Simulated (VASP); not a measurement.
# Hg (P6_3/mmc) in VASP: single point with PBE

Aim: the single point of Hg with PBE.

All numbers are computed with VASP 6.6.1; they aren't measurements. Logs are shortened: lines on timing, memory, paths and dates and some standing lists are left out, and cuts for length are marked.

### 1 The cell of the first run

Symmetry: P6_3/mmc, No. 194, hexagonal system. The conventional cell has a = 3.483 Å, b = 3.483 Å, c = 5.759 Å, α = 90.00°, β = 90.00°, γ = 120.00°. Within 4.6 Å of Hg (site symmetry -6m2) lie 12 Hg at 3.48 to 3.51 Å.

### 2 Single point, PBE

Contents of INCAR:

```
SYSTEM = Hg
PREC = Accurate ; ENCUT = 500
EDIFF = 1E-6 ; ISMEAR = 0
SIGMA = 0.05 ; LREAL = .FALSE.
LASPH = .TRUE. ; NELM = 120
ALGO = Normal ; ISIF = 2
LWAVE = .FALSE. ; LCHARG = .FALSE.
GGA = PE ; NBANDS = 19
GGA_COMPAT = .FALSE.
```

Contents of KPOINTS:

```
Automatic mesh
0
G
  8 8 4
  0 0 0
```

Contents of POSCAR:

```
Hg
1.0
    3.4828076325      0.0000000000      0.0000000000
   -1.7414038163      3.0161998862      0.0000000000
    0.0000000000      0.0000000000      5.7585044934
Hg
2
Direct
    0.3333333333      0.6666666667      0.7500000000
    0.6666666667      0.3333333333      0.2500000000
```

Potentials or basis: VASP PAW PBE potentials, release 64 (Hg).

Started as:

```
$ cat potpaw_PBE.64/Hg/POTCAR > POTCAR
$ mpirun -np 1 vasp_std > vasp.out
```

OUTCAR:

```text
SYSTEM = Hg
   PREC = Accurate
   ENCUT = 500
   EDIFF = 1E-6
   ISMEAR = 0
   LREAL = .FALSE.
   LASPH = .TRUE.
   NELM = 120
   ISIF = 2
   GGA = PE

 ion  position               nearest neighbor table
   1  0.333  0.667  0.750-   2 3.51   2 3.51   2 3.51   2 3.51   2 3.51   2 3.51
   2  0.667  0.333  0.250-   1 3.51   1 3.51   1 3.51   1 3.51   1 3.51   1 3.51

  LATTYP: Found a hexagonal cell.
 ALAT       =     3.4828076325
 C/A-ratio  =     1.6534087153

  Lattice vectors:

 A1 = (   3.4828076325,   0.0000000000,   0.0000000000)
 A2 = (  -1.7414038163,   3.0161998862,   0.0000000000)
 A3 = (   0.0000000000,   0.0000000000,   5.7585044934)

Analysis of symmetry for initial positions (statically):
=====================================================================
 Subroutine PRICEL returns:
 Original cell was already a primitive cell.

 Routine SETGRP: Setting up the symmetry group for a
 hexagonal supercell.

 Subroutine GETGRP returns: Found 24 space group operations
 (whereof 12 operations were pure point group operations)
 out of a pool of 24 trial point group operations.

The static configuration has the point symmetry D_3d.
 The point group associated with its full space group is D_6h.

Analysis of symmetry for dynamics (positions and initial velocities):
=====================================================================
 Subroutine PRICEL returns:
 Original cell was already a primitive cell.

 Routine SETGRP: Setting up the symmetry group for a
 hexagonal supercell.

 Subroutine GETGRP returns: Found 24 space group operations
 (whereof 12 operations were pure point group operations)
 out of a pool of 24 trial point group operations.

The dynamic configuration has the point symmetry D_3d.
 The point group associated with its full space group is D_6h.

 Subroutine INISYM returns: Found 24 space group operations
 (whereof 12 operations are pure point group operations),
 and found     1 'primitive' translations

----------------------------------------------------------------------------------------

                                     Primitive cell

  volume of cell :      60.4922

  direct lattice vectors                    reciprocal lattice vectors
     3.482807633  0.000000000  0.000000000     0.287124672  0.165771507  0.000000000
    -1.741403816  3.016199886  0.000000000     0.000000000  0.331543014  0.000000000
     0.000000000  0.000000000  5.758504493     0.000000000  0.000000000  0.173656199

  length of vectors
     3.482807633  3.482807632  5.758504493     0.331543014  0.331543014  0.173656199

  position of ions in fractional coordinates (direct lattice)
[... 79 lines left out ...]
   EDIFF  = 0.1E-05   stopping-criterion for ELM
   LREAL  =      F    real-space projection
   EDIFFG = 0.1E-04   stopping-criterion for IOM
   NSW    =      0    number of steps for IOM
   IBRION =     -1    ionic relax: 0-MD 1-quasi-New 2-CG
   NFREE  =      0    steps in history (QN), initial steepest desc. (CG)
   ISIF   =      2    stress and relaxation
   ISYM   =      2    0-nonsym 1-usesym 2-fastsym
   POTIM  = 0.5000    time-step for ionic-motion
   TEBEG  =    0.0;   TEEND  =   0.0 temperature during run
   PSTRESS=    0.0 pullay stress
   NELECT =      24.0000    total number of electrons
   NUPDOWN=      -1.0000    fix difference up-down
   EMIN   =  10.00;   EMAX   =-10.00  energy-range for DOS
   EFERMI =   0.00;   METHOD = LEGACY
   ISMEAR =     0;   SIGMA  =   0.05  broadening in eV -4-tet -1-fermi 0-gaus
   EFERMI_NEDOS =   21; number of points for ismear=-14 and -15
   IALGO  =     38    algorithm
   IMIX   =      4    mixing-type and parameters
     AMIX     =   0.40;   BMIX     =  1.00
     AMIX_MAG =   1.60;   BMIX_MAG =  1.00
  volume/ion in A,a.u.               =      30.25       204.11
  Fermi-wavevector in a.u.,A,eV,Ry     =   1.202944  2.273235 19.688646  1.447075
  Thomas-Fermi vector in A             =   2.338711
   LORBIT       =      0    0 simple, 1 ext, 2 COOP (PROOUT), +10 PAW based schemes
   GGA     = PE    functional components
   LHFCALC =     F    Hartree Fock is set to
   AEXX    =    0.0000 exact exchange contribution
   IVDW    =     0    specifies the selected vdW correction
   LEPSILON=     F    determine dielectric tensor
   LRPA    =     F    only Hartree local field effects (RPA)
 non-spin polarized calculation
 Gauss-broadening in eV      SIGMA  =   0.05
  energy-cutoff  :      500.00
  volume of cell :       60.49
 maximum number of plane-waves:      1564
 NGX is ok and might be reduce to    28

 number of electron      23.9999999 magnetization

 Free energy of the ion-electron system (eV)
  ---------------------------------------------------
  ext. energy  EPLUGINS =         0.00000000
  ---------------------------------------------------
  free energy    TOTEN  =        -0.36249500 eV

  energy without entropy =       -0.36208086  energy(sigma->0) =       -0.36228793

 E-fermi :   0.5136     XC(G=0):  -9.5173

 val. band max:        0.4793508254   @ k =   0.2500   0.2500   0.0000
 cond. band min:       0.8202830018   @ k =   0.1250  -0.0000   0.0000
 fundamental gap:      0.3409321764
 Fermi energy:         0.5135562424

 k-point     1 :       0.0000    0.0000    0.0000
  band No.  band energies     occupation
      1      -6.2000      2.00000
      2      -5.8247      2.00000
      3      -5.3210      2.00000
      4      -5.2526      2.00000
      5      -5.2526      2.00000
      6      -5.1806      2.00000
[... 505 lines left out ...]
      6      -4.9607      2.00000
[... 11 lines left out ...]
     18       9.4653      0.00000
     19      12.2273      0.00000

 [... further k-points ...]

------------------------ aborting loop because EDIFF is reached ----------------------------------------

  FORCE on cell =-STRESS in cart. coord.  units (eV):
  Direction    XX          YY          ZZ          XY          YZ          ZX
  --------------------------------------------------------------------------------------
  -------------------------------------------------------------------------------------
  Total        0.1838419      0.1838419      0.0678932     -0.0000000      0.0000000      0.0000000
  in kB        4.8691789      4.8691789      1.7981985     -0.0000000      0.0000000      0.0000000
  external PRESSURE =       3.8455188 kB  Pullay stress =       0.0000000 kB

 VOLUME and BASIS-vectors are now :
 -----------------------------------------------------------------------------
  energy-cutoff  :      500.00
  volume of cell :       60.49
      direct lattice vectors                 reciprocal lattice vectors
     3.482807633  0.000000000  0.000000000     0.287124672  0.165771507  0.000000000
    -1.741403816  3.016199886  0.000000000     0.000000000  0.331543014  0.000000000
     0.000000000  0.000000000  5.758504493     0.000000000  0.000000000  0.173656199

 POSITION                                       TOTAL-FORCE (eV/Angst)
 -----------------------------------------------------------------------------------
     -0.00000      2.01080      4.31888         0.000000     -0.000000      0.000000
      1.74140      1.00540      1.43963        -0.000000      0.000000      0.000000
 -----------------------------------------------------------------------------------
    total drift:                                0.000000     -0.000000      0.000000

  FREE ENERGIE OF THE ION-ELECTRON SYSTEM (eV)
  ---------------------------------------------------
  free  energy   TOTEN  =        -0.3624950016 eV

  energy  without entropy=       -0.3620808605  energy(sigma->0) =       -0.36228793
```

Run time: 24 s. Hardware: 1 thread of Intel Xeon Platinum 8375C at 2.90GHz (Ice Lake), shared host; peak memory 0.18 GiB.

Results:

| Item | Value |
| --- | --- |
| Free energy | -0.3625 eV |
| Pressure | 0.4 GPa |
| Band gap on the k mesh | zero (bands 12 and 13 overlap by 0.10 eV) |

Stress tensor (GPa, compression positive):
```
0.49 0.00 0.00
0.00 0.49 0.00
0.00 0.00 0.18
```

Levels at points of the mesh, in eV from the Fermi level:
```tsv
k point	band 8	band 9	band 10	band 11	band 12	band 13	band 14	band 15	band 16	band 17
(0.00, 0.00, 0.00)	-5.55	-5.55	-5.16	-5.16	-1.61	-0.13	11.24	11.24	12.83	13.00
(0.50, 0.00, 0.00)	-5.11	-5.10	-5.05	-1.92	-1.26	2.33	3.20	4.24	6.71	6.94
(0.00, 0.00, 0.50)	-5.29	-5.29	-5.29	-5.11	-5.11	5.88	5.88	12.14	12.14	12.14
(0.50, 0.00, 0.50)	-5.14	-5.07	-5.07	-0.96	-0.96	0.62	0.62	8.57	8.57	8.74
```

Caveat: spin-orbit coupling is left out, which moves the levels of the heavy elements.

The gap in the log of VASP goes by the Fermi energy; the results here count the filled bands.